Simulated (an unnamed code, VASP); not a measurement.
## Two plane-wave programs on PtS2

```
Pt S
1.0
     3.55262    0.00000    0.00000
    -1.77631    3.07666    0.00000
     0.00000    0.00000    5.12283
Pt S
1 2
Direct
  0.00000 0.00000 0.00000
  0.33333 0.66667 0.23925
  0.66667 0.33333 0.76075
```

Alike in both runs: task single point; functional r2SCAN0; k mesh 6 × 6 × 4; no spin polarisation.

```csv
,VASP,unnamed code
version,VASP 6.6.1,unnamed code
potentials or method,"VASP PAW PBE potentials, release 64 (Pt, S)","plane waves, PAW"
plane-wave cutoff (eV),440,500
occupations,"gaussian, width 0.01 eV",fixed
valence electrons in the cell,22,30
```

```csv
,VASP,unnamed code,unnamed code less VASP
gap on the k mesh at the Fermi level (eV),2.16,2.16,+0.003
pressure (GPa),-2.5,-2.3,+0.20
"traceless stress, the component that is largest in VASP (GPa)",1.47,1.48,+0.007
rms of the force components (eV/Å),0.206,0.205,-0.0014
```

VASP's potentials were made for PBE, not for r2SCAN0. Atom by atom the forces differ by 0.001 eV/Å (rms over components). VASP's potentials hold 22 valence electrons a cell and the unnamed code's 30, so a difference there can come from the potentials and not from the codes. The unnamed code's warnings: stress exchange threshold loose, stress scf threshold loose.

Neither program's run includes spin-orbit coupling.

Time and hardware:

|  | VASP | unnamed code |
| --- | --- | --- |
| wall time | not given | 98 s |
| run on | 1 core | 2 threads |
| processor | AMD EPYC 7R43 (Zen 3) | Arm Neoverse V1 |
| launch command | `mpirun -np 1 vasp_std > vasp.out` | `dft run input.yaml --threads 2 --pin off --max-ram 2211MiB --backend cpu --events-out ev --progress --plain --runs-dir out` |

Each time is that of a single run on a shared host, so it is rough. A run may also have computed things that aren't shown. The unnamed code was a development build.
